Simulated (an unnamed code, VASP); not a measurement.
Two plane-wave programs on Si

File INCAR:

```
PREC = Accurate ; ENCUT = 500
EDIFF = 1E-6 ; ISMEAR = 0
SIGMA = 0.15 ; LREAL = False
LASPH = True ; NELM = 120
ALGO = Normal ; ISIF = 2
LWAVE = False ; LCHARG = False
NBANDS = 46 ; GGA_COMPAT = False
```

File KPOINTS:

```
regular mesh
0
Gamma
  7 7 4
```

Contents of POSCAR:

```
Si
1.0
   -3.2836945321      3.2836945321     -3.2836945321
   -3.2836945321     -3.2836945321      3.2836945321
    0.0000000000      7.6621728212      5.4726053072
Si
16
Direct
    0.7642078077      1.0313084993      0.8011418465
    0.3475578077      0.4479584993      0.3011418465
    0.0918183700      1.1126653231      0.9489000000
    0.6751683700      0.5293153231      0.4489000000
    0.5066202393      0.2888960677      0.8466581535
    0.0899702393      0.7055460677      0.3466581535
    0.5879770631      0.6165066300      0.6989000000
    0.1713270631      0.0331566300      0.1989000000
    0.5861289323      0.6183547607      0.0966581535
    0.0027789323      0.2017047607      0.5966581535
    0.0918183700      0.7036979369      0.9489000000
    0.6751683700      0.1203479369      0.4489000000
    0.8437165007      0.3607671923      0.0511418465
    0.2603665007      0.9441171923      0.5511418465
    0.1790096769      0.6165066300      0.6989000000
    0.7623596769      0.0331566300      0.1989000000
```

Input for the unnamed code:

```yaml
crystal:
  lattice:
    - [-3.2836945321, 3.2836945321, -3.2836945321]
    - [-3.2836945321, -3.2836945321, 3.2836945321]
    - [0.0, 7.6621728212, 5.4726053072]
  atoms:
    - { symbol: Si, position: [0.7642078077, 1.0313084993, 0.8011418465] }
    - { symbol: Si, position: [0.3475578077, 0.4479584993, 0.3011418465] }
    - { symbol: Si, position: [0.09181837, 1.1126653231, 0.9489] }
    - { symbol: Si, position: [0.67516837, 0.5293153231, 0.4489] }
    - { symbol: Si, position: [0.5066202393, 0.2888960677, 0.8466581535] }
    - { symbol: Si, position: [0.0899702393, 0.7055460677, 0.3466581535] }
    - { symbol: Si, position: [0.5879770631, 0.61650663, 0.6989] }
    - { symbol: Si, position: [0.1713270631, 0.03315663, 0.1989] }
    - { symbol: Si, position: [0.5861289323, 0.6183547607, 0.0966581535] }
    - { symbol: Si, position: [0.0027789323, 0.2017047607, 0.5966581535] }
    - { symbol: Si, position: [0.09181837, 0.7036979369, 0.9489] }
    - { symbol: Si, position: [0.67516837, 0.1203479369, 0.4489] }
    - { symbol: Si, position: [0.8437165007, 0.3607671923, 0.0511418465] }
    - { symbol: Si, position: [0.2603665007, 0.9441171923, 0.5511418465] }
    - { symbol: Si, position: [0.1790096769, 0.61650663, 0.6989] }
    - { symbol: Si, position: [0.7623596769, 0.03315663, 0.1989] }
basis:
  ecutwfc: 420
kpoints:
  mp_grid: { grid: [7, 7, 4] }
hamiltonian:
  xc: lda
scf:
  occupations: { method: gaussian, width: 0.15 }
output:
  forces: true
  stress: true
  eigenvalues: true
```

Alike in both runs: task single point; functional LDA; k mesh 7 × 7 × 4; occupations gaussian, width 0.15 eV; no spin polarisation.

|  | VASP | unnamed code |
| --- | --- | --- |
| version | VASP 6.6.1 | unnamed code |
| potentials or method | VASP PAW LDA potentials, release 64 (Si) | scalar-relativistic, plane waves, PAW |
| plane-wave cutoff (eV) | 500 | 420 |
| valence electrons in the cell | 64 | 64 |

```csv
,VASP,unnamed code,unnamed code less VASP
gap on the k mesh at the Fermi level (eV),none,none,-
pressure (GPa),0.6,0.6,-0.03
"traceless stress, the component that is largest in VASP (GPa)",-1.87,-1.87,+0.007
rms of the force components (eV/Å),0.361,0.360,-0.0016
```

LDA's correlation is that of Perdew and Zunger in VASP and of Perdew and Wang (1992) in the unnamed code. Atom by atom the forces differ by 0.003 eV/Å (rms over components). A gap of «none» marks a metal or a gap that the smearing closes.

Cost of the runs:

- unnamed code: 49 s of wall time on 2 threads of an Intel Xeon Platinum 8259CL (Skylake/Cascade Lake), started by `dft run input.yaml --threads 2 --pin off --max-ram 5120MiB --backend cpu --events-out ev --progress --plain --runs-dir out`.

Each time is that of a single run on a shared host, so it is rough. A run may also have computed things that aren't shown. The unnamed code was a development build. These times show the scale of the cost.
